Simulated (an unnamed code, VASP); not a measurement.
## Two plane-wave programs on H

```
H
1.0
     2.64964    0.00000    0.00000
     0.00000    2.64964    0.00000
     0.00000    0.00000    0.98049
H
1
Direct
  0.00000 0.00000 0.50000
```

Alike in both runs: task relaxation of cell and atoms; functional PBEsol; dispersion D4; k mesh 10 × 10 × 26; occupations fermi-dirac, width 0.05 eV; no spin polarisation.

```csv
,VASP,unnamed code
version,VASP 6.6.1,unnamed code
potentials or method,"VASP PAW PBE potentials, release 64 (H_h)",unnamed-code PAW
plane-wave cutoff (eV),1230,420
valence electrons in the cell,1,1
```

VASP gave:

* gap on the k mesh at the Fermi level, each at its own relaxed structure (eV): none
* relaxed volume (Å³/atom): 7.95
* relaxed length of the cell vector where the two differ most in proportion (Å): 2.839

Which values does the unnamed code return?

gap on the k mesh at the Fermi level, each at its own relaxed structure (eV): none; relaxed volume (Å³/atom): 7.83; relaxed length of the cell vector where the two differ most in proportion (Å): 2.817.

VASP's potentials were made for PBE, not for PBEsol. A gap of «none» marks a metal or a gap that the smearing closes.

Noted on VASP's run: the volume moved by over 15 %. Noted on the unnamed code's run: the plane-wave basis is chosen anew once the cell has moved, so the energies of steps on either side of that aren't comparable.

Run times:

- unnamed code: 9.3 s of wall time on 2 threads of an Intel Xeon Platinum 8488C (Sapphire Rapids), started by `dft run input.yaml --threads 2 --pin off --max-ram 5632MiB --backend cpu --events-out ev --progress --plain --runs-dir out`.

Each run was timed once on a host shared with other jobs, which can slow it. The unnamed code's time covers its whole relaxation, of 10 steps. The unnamed code was a development build. These times show the scale of the cost.
